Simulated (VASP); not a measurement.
Runs of VASP 6.6.1 on SiMo5. The structure is that of space group F-43m (No. 216), or close to it. The cells are those of the table. 

| cell | gap on the mesh (eV) | pressure (GPa) | largest force (eV/Å) |
| --- | --- | --- | --- |
| a = 5.157 Å, angles 60.0°, 6 atoms | none | 0.6 | 0.02 |
| a = 5.159 Å, angles 60.0°, 6 atoms | none | 0.4 | 0.01 |
| a = 5.160 Å, angles 60.0°, 6 atoms | none | (a) | 0.01 |
| a = 5.158 Å, angles 60.0°, 6 atoms | none | 0.6 | 0.03 |

Alike in all rows: task single point; level PBE; potentials or basis VASP PAW PBE potentials, release 64 (Si, Mo_sv); no spin polarisation; k mesh 4 × 4 × 4; cutoff (eV) 500; smearing gaussian 0.2 eV.

Fill in the values left out.

(a) 0.3.

Caveats: all runs use coarse meshes.

A k mesh can miss the band edges, and the runs leave out spin-orbit coupling on Mo.

A gap of «none» marks levels without a gap at the run's occupations.

Cost: 4 timed runs behind this (PBE single point; inputs of 6 atoms) took 51 to 54 s of wall time each, on one MPI rank of AMD EPYC 9R45 (Zen 5). Launch command: `mpirun -np 1 vasp_std > vasp.out`. The hosts were shared, so the times are rough.
